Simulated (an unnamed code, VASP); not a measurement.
# One calculation of Ti2O, two programs

```xyz
6
Lattice="4.4902 0.0000 0.0000 0.0000 4.4902 0.0000 0.0000 0.0000 4.4902" Properties=species:S:1:pos:R:3 pbc="T T T"
Ti    1.1225    1.1225    1.1225
Ti    1.1225    3.3676    3.3676
Ti    3.3676    3.3676    1.1225
Ti    3.3676    1.1225    3.3676
O     0.0000    0.0000    0.0000
O     2.2451    2.2451    2.2451
```

Alike in both runs: functional PBE; k mesh 4 × 4 × 4; occupations gaussian, width 0.1 eV; collinear spin.

The unnamed code relaxed the structure, and its values are those at the end. VASP's run is a single point on that final structure, the one shown.

```csv
,VASP,unnamed code
version,VASP 6.6.1,unnamed code
potentials or method,"VASP PAW PBE potentials, release 64 (Ti_sv, O)","scalar-relativistic, plane waves, PAW"
plane-wave cutoff (eV),520,420
valence electrons in the cell,60,60
```

VASP gave:

```
gap on the k mesh at the Fermi level (eV)                     : none
pressure (GPa)                                                : 0.4
net moment per atom (μB)                                      : 0.24
size of the moment on the site where the two differ most (μB) : 0.24
```

**Question.** Which values does the unnamed code return?

**Answer.** gap on the k mesh at the Fermi level (eV): none; pressure (GPa): 0.1; net moment per atom (μB): 0.24; size of the moment on the site where the two differ most (μB): 0.17.

Site moments also hang on the region over which each program counts them. A gap of «none» marks a metal or a gap that the smearing closes. The functional is the same, so the differences come from potentials, cutoffs and numerics.

Time and hardware:

|  | unnamed code | VASP |
| --- | --- | --- |
| wall time | 35 s | not given |
| run on | 1 thread | 1 core |
| processor | Arm Neoverse V2 | Intel Xeon Platinum 8488C (Sapphire Rapids) |
| launch command | `dft run input.yaml --threads 1 --pin off --max-ram 2560MiB --backend cpu --events-out ev --progress --plain --runs-dir out` | `mpirun -np 1 vasp_std > vasp.out` |

Each run was timed once on a host shared with other jobs, which can slow it. The unnamed code's time covers its whole relaxation, of 7 steps. The unnamed code was a development build. These times show the scale of the cost.
